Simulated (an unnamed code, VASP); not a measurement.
## AlNi3: VASP beside the unnamed code

```
Al Ni
1.0
     3.96328   -2.28820   -0.84648
     0.00000    4.57640   -0.84648
     0.00000    0.00000    5.07890
Al Ni
2 6
Direct
  0.00000 0.00000 0.25000
  0.00000 0.00000 0.75000
  0.50000 0.50000 0.25000
  0.50000 0.50000 0.75000
  0.00000 0.50000 0.50000
  0.00000 0.50000 0.00000
  0.50000 0.00000 0.00000
  0.50000 0.00000 0.50000
```

Alike in both runs: task single point; functional PBE; k mesh 6 × 6 × 4; occupations gaussian, width 0.2 eV; no spin polarisation.

|  | VASP | unnamed code |
| --- | --- | --- |
| version | VASP 6.6.1 | unnamed code |
| potentials or method | VASP PAW PBE potentials, release 64 (Al, Ni) | scalar-relativistic, plane waves, PAW |
| plane-wave cutoff (eV) | 520 | 420 |
| valence electrons in the cell | 66 | 114 |

The unnamed code gave:

| Item | Value |
| --- | --- |
| gap on the k mesh at the Fermi level (eV) | none |
| pressure (GPa) | 0.1 |
| traceless stress, the component that is largest in VASP (GPa) | -0.12 |

**Question.** What did VASP give for the same quantities?

**Answer.** gap on the k mesh at the Fermi level (eV): none; pressure (GPa): 0.1; traceless stress, the component that is largest in VASP (GPa): 0.06.

A gap of «none» marks a metal or a gap that the smearing closes. VASP's potentials hold 66 valence electrons a cell and the unnamed code's 114, so a difference there can come from the potentials and not from the codes.

How long it took:

|  | VASP | unnamed code |
| --- | --- | --- |
| wall time | not given | 10 s |
| run on | 1 core | 4 threads |
| processor | Intel Xeon Platinum 8488C (Sapphire Rapids) | Intel Xeon at 2.5 GHz (Skylake/Cascade Lake) |
| launch command | `mpirun -np 1 vasp_std > vasp.out` | `dft run input.yaml --threads 4 --pin off --max-ram 8192MiB --backend cpu --events-out ev --progress --plain --runs-dir out` |

Each time is that of a single run on a host shared with other jobs, which can slow it. A run may also have computed things that aren't shown. The unnamed code was a development build.
